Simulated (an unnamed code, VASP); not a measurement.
**One calculation of Ti, two programs**

The input INCAR:

```
ALGO     = Fast           # electronic algorithm
EDIFF    = 1E-7           # SCF threshold, eV
ENCUT    = 520            # plane-wave cutoff, eV
ISIF     = 2              # what is computed and relaxed
ISMEAR   = 0              # smearing method
LASPH    = True           # aspherical terms in the spheres
LCHARG   = False          # write CHGCAR
LREAL    = False          # projectors in reciprocal space
LWAVE    = False          # write WAVECAR
NBANDS   = 12             # bands
NELM     = 100            # most SCF steps
PREC     = Accurate       # precision mode
SIGMA    = 0.15           # smearing width, eV
```

KPOINTS

```
k-points
0
Gamma
  22 22 22
```

POSCAR

```
Ti
1.0
    0.0000000000      2.3628888880      1.6060555772
    2.3628888880      0.0000000000      1.6060555772
    2.3628888880      2.3628888880      0.0000000000
Ti
1
Direct
    0.0000000000      0.0000000000      0.0000000000
```

Input for the unnamed code:

```yaml
crystal:
  lattice:
    - [0.0, 2.362888888, 1.6060555772]
    - [2.362888888, 0.0, 1.6060555772]
    - [2.362888888, 2.362888888, 0.0]
  atoms:
    - { symbol: Ti, position: [0.0, 0.0, 0.0] }
basis:
  ecutwfc: 520.0
kpoints:
  mp_grid: { grid: [22, 22, 22] }
hamiltonian:
  xc: lda
  pseudopotentials: { kind: paw, paw: { folder: soft_1 } }
scf:
  occupations: { method: gaussian, width: 0.15 }
output:
  forces: true
  stress: true
  eigenvalues: true
  write_density: true
  write_potential: true
  elf: true
  volumetric_format: npy
```

Alike in both runs: task single point; functional LDA; k mesh 22 × 22 × 22; occupations gaussian, width 0.15 eV; no spin polarisation.

|  | VASP | unnamed code |
| --- | --- | --- |
| version | VASP 6.6.1 | unnamed code |
| potentials or method | VASP PAW LDA potentials, release 64 (Ti_sv), cutoff 520 eV | scalar-relativistic, plane waves, PAW |
| valence electrons in the cell | 12 | 12 |

|  | VASP | unnamed code | unnamed code less VASP |
| --- | --- | --- | --- |
| gap on the k mesh at the Fermi level (eV) | none | none | - |
| pressure (GPa) | -12.0 | -11.9 | +0.01 |
| traceless stress, the component that is largest in VASP (GPa) | -0.74 | -0.74 | -0.007 |

LDA's correlation is that of Perdew and Zunger in VASP and of Perdew and Wang (1992) in the unnamed code. A gap of «none» marks a metal or a gap that the smearing closes.

How long it took:

- unnamed code: 4.8 s of wall time on 1 thread of an AMD EPYC 9R45 (Zen 5), started by `dft run input.yaml --threads 1 --pin off --max-ram 2048MiB --backend cpu --events-out ev --progress --plain --runs-dir out`.

Each run was timed once on a shared host, so it is rough. A time includes anything else that the run computed. The unnamed code was a development build.
